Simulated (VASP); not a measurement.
Input of a VASP 6.6.1 run:

File INCAR:

```
PREC = Accurate
ENCUT = 500
EDIFF = 1E-6
ISMEAR = 0
SIGMA = 0.02
LREAL = F
LASPH = T
NELM = 120
ALGO = Normal
ISIF = 2
LWAVE = F
LCHARG = T
GGA = PE
LELF = T
LVHAR = T
NBANDS = 15
GGA_COMPAT = F
```

The input KPOINTS:

```
Automatic mesh
0
Gamma
  6 6 6
```

POSCAR

```
KBr
1.0
    0.0000000000      3.2373506250      3.2373506250
    3.2373506250      0.0000000000      3.2373506250
    3.2373506250      3.2373506250      0.0000000000
K Br
1 1
Direct
    0.0000000000      0.0000000000      0.0000000000
    0.5000000000      0.5000000000      0.5000000000
```

Potentials or basis: VASP PAW PBE potentials, release 64 (K_sv, Br).

Command:

```sh
$ cat potpaw_PBE.64/K_sv/POTCAR potpaw_PBE.64/Br/POTCAR > POTCAR
$ mpirun -np 1 vasp_std > vasp.out
```

(1) What does it give for the band gap on the k mesh?

(2) Estimate the pressure.

Answers

(1) 4.59 eV.

(2) 1.9 GPa.

Caveat: the cell differs from its parent crystal (strained).

The PBE single point behind this (2 atoms in its input) took 44 s of wall time on one MPI rank of Intel Xeon 8259CL. The host was shared with other jobs, which can slow a run.
